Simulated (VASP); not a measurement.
Bi3S, 4 atoms in the cell. The structure is cubic, space group Fm-3m (No. 225). Conventional cell: a = 10.103 Å, b = 10.103 Å, c = 10.103 Å, α = 90.00°, β = 90.00°, γ = 90.00°. Bi (site symmetry m-3m) has 8 Bi at 4.37 Å and 6 S at 5.05 Å within 5.7 Å. Bi (site symmetry -43m) has 10 Bi at 4.37 to 5.05 Å and 4 S at 4.37 Å within 5.7 Å. S (site symmetry m-3m) has 14 Bi at 4.37 to 5.05 Å within 5.7 Å. The cell was generated, and may not be a known phase.

- Program: VASP 6.6.1
- Task: relaxation of cell and atoms
- Functional: PBE
- Potentials or basis: VASP PAW PBE potentials, release 64 (Bi_d, S)
- Cutoff: 500 eV
- k mesh: 4 × 4 × 4
- Occupations: gaussian, width 0.1 eV
- Spin: no spin polarisation
- Dipole correction: no
- Further INCAR settings: ALGO = Normal; EDIFF = 1e-07; IBRION = 2; EDIFFG = -0.04; NSW = 90; ISIF = 3

Potentials or basis: VASP PAW PBE potentials, release 64 (Bi_d, S).

The run is started by

```console
$ cat potpaw_PBE.64/Bi_d/POTCAR potpaw_PBE.64/S/POTCAR > POTCAR
$ mpirun -np 1 vasp_std > vasp.out
```

Hardware: 1 thread of Intel Xeon 8259CL (shared host).

Q: Estimate the wall time of this run.

A: Run time: 40 min on 1 thread of Intel Xeon 8259CL, with other jobs on the host, peak memory 0.49 GiB. Counts: scf iterations 173, k points 8, ion steps 12.
